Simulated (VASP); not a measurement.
Set up this calculation in VASP 6.6.1, as the native input.

```yaml
Task: single point
Functional: LDA
Potentials_or_basis: VASP PAW LDA potentials, release 64 (Cd, S)
Cutoff: 500 eV
k_mesh: 11 × 11 × 11
Occupations: fermi-dirac, width 0.08 eV
Spin: no spin polarisation
Dipole_correction: no
Further_INCAR_settings: ALGO = Normal; EDIFF = 1e-06; NBANDS = 16
```

The structure of CdS (zincblende type) lies in POSCAR:

```
CdS
1.0
    0.0000000000      2.4805447714      2.4805447714
    2.4805447714      0.0000000000      2.4805447714
    2.4805447714      2.4805447714      0.0000000000
Cd S
1 1
Direct
    0.0000000000      0.0000000000      0.0000000000
    0.2500000000      0.2500000000      0.2500000000
```

One way to write it, as run:

INCAR

```
PREC = Accurate
ENCUT = 500
EDIFF = 1E-6
ISMEAR = -1
SIGMA = 0.08
LREAL = F
LASPH = T
NELM = 120
ALGO = Normal
ISIF = 2
LWAVE = F
LCHARG = F
NBANDS = 16
GGA_COMPAT = F
```

KPOINTS

```
regular mesh
0
Gamma
  11 11 11
```

Potentials or basis: VASP PAW LDA potentials, release 64 (Cd, S).

The run is started by

```bash
$ cat potpaw_LDA.64/Cd/POTCAR potpaw_LDA.64/S/POTCAR > POTCAR
$ mpirun -np 1 vasp_std > vasp.out
```

It gave:

```yaml
Pressure: 87.4 GPa
Band_gap_on_the_k_mesh: 1.67 eV
```

Caveat: the cell stands under pressure.

Run time: 12 s on 1 thread of Intel Xeon 8481C, on a shared host, peak memory 0.16 GiB.
